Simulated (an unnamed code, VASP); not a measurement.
**AlNi2 in VASP and in the unnamed code**

```
Al Ni
1.0
     2.62620    0.00000    0.00000
    -1.31310    2.27436    0.00000
     0.00000    0.00000    6.23915
Al Ni
1 2
Direct
  0.00000 0.00000 0.00000
  0.33333 0.66667 0.69064
  0.33333 0.66667 0.30936
```

Change from the starting cell: species swapped into the Te2W type (P-6m2, No. 187).

Alike in both runs: task relaxation of cell and atoms; functional PBE; k mesh 6 × 6 × 4; occupations gaussian, width 0.1 eV; no spin polarisation.

```csv
,VASP,unnamed code
version,VASP 6.6.1,unnamed code
potentials or method,"VASP PAW PBE potentials, release 64 (Al, Ni), cutoff 600 eV","scalar-relativistic, plane waves, PAW"
valence electrons in the cell,23,39
```

```csv
,VASP,unnamed code,unnamed code less VASP
"gap on the k mesh at the Fermi level, each at its own relaxed structure (eV)",none,none,-
relaxed volume (Å³/atom),12.45,12.42,-0.033
relaxed cell length with the largest relative difference (Å),2.639,2.636,-0.0033
```

A gap of «none» marks a metal or a gap that the smearing closes. VASP's potentials hold 23 valence electrons a cell and the unnamed code's 39, so a difference there can come from the potentials and not from the codes.

The k mesh is coarse, so the values compare programs but aren't converged.

How long it took:

- unnamed code: 4.4 s of wall time on 1 thread of an Intel Xeon 6975P-C (Granite Rapids), started by `dft run input.yaml --threads 1 --pin off --max-ram 2560MiB --backend cpu --events-out ev --progress --plain --runs-dir out`.

Each time is that of a single run on a shared host, so it is rough. The unnamed code's time covers its whole relaxation, of 4 steps. The unnamed code was a development build.
